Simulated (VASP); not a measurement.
Write the native input for VASP 6.6.1 that does the following.

* Task: single point
* Functional: PBE
* Potentials or basis: VASP PAW PBE potentials, release 64 (H, W_sv, Cl)
* Cutoff: 520 eV
* k mesh: 6 × 6 × 6
* Occupations: gaussian, width 0.2 eV
* Spin: no spin polarisation
* Dipole correction: no
* Further INCAR settings: ALGO = Fast; EDIFF = 1e-06; NBANDS = 32

The structure of H3WCl4 lies in POSCAR:

```
H3WCl4
1.0
    4.8933913295      2.8252008013      2.4237672150
   -4.8933913295      2.8252008013      2.4237672150
    0.0000000000     -5.6504016027      2.4237672150
H W Cl
3 1 4
Direct
    0.0030645452      0.7500450696      0.6646598825
    0.7500450696      0.6646598825      0.0030645452
    0.6646598825      0.0030645452      0.7500450696
    0.7811537774      0.7811537774      0.7811537774
    0.0833139497      0.0833139497      0.0833139497
    0.7243443295      0.3583361376      0.6350823385
    0.3583361376      0.6350823385      0.7243443295
    0.6350823385      0.7243443295      0.3583361376
```

The input as run:

INCAR

```
PREC = Accurate ; ENCUT = 520
EDIFF = 1E-6 ; ISMEAR = 0
SIGMA = 0.2 ; LREAL = False
LASPH = True ; NELM = 60
ALGO = Fast ; ISIF = 2
LWAVE = False ; LCHARG = False
GGA = PE ; NBANDS = 32
```

KPOINTS

```
Automatic mesh
0
Gamma
  6 6 6
```

Potentials or basis: VASP PAW PBE potentials, release 64 (H, W_sv, Cl).

Command:

```console
$ cat potpaw_PBE.64/H/POTCAR potpaw_PBE.64/W_sv/POTCAR potpaw_PBE.64/Cl/POTCAR > POTCAR
$ mpirun -np 1 vasp_std > vasp.out
```

Results of the run:

```
Pressure               : 0.0 GPa
Largest force          : 0.015 eV/Å
Band gap on the k mesh : zero (an odd number of electrons rules out a gap without spin polarisation)
```

Caveat: spin-orbit coupling is left out, which moves the levels of the heavy elements; an odd number of electrons without spin polarisation forces a metal; a magnetic or distorted state may lie lower.

Wall time 8.7 min on 1 thread of Oxide Virtual Turin-like Processor, with other jobs on the host, peak memory 0.42 GiB.
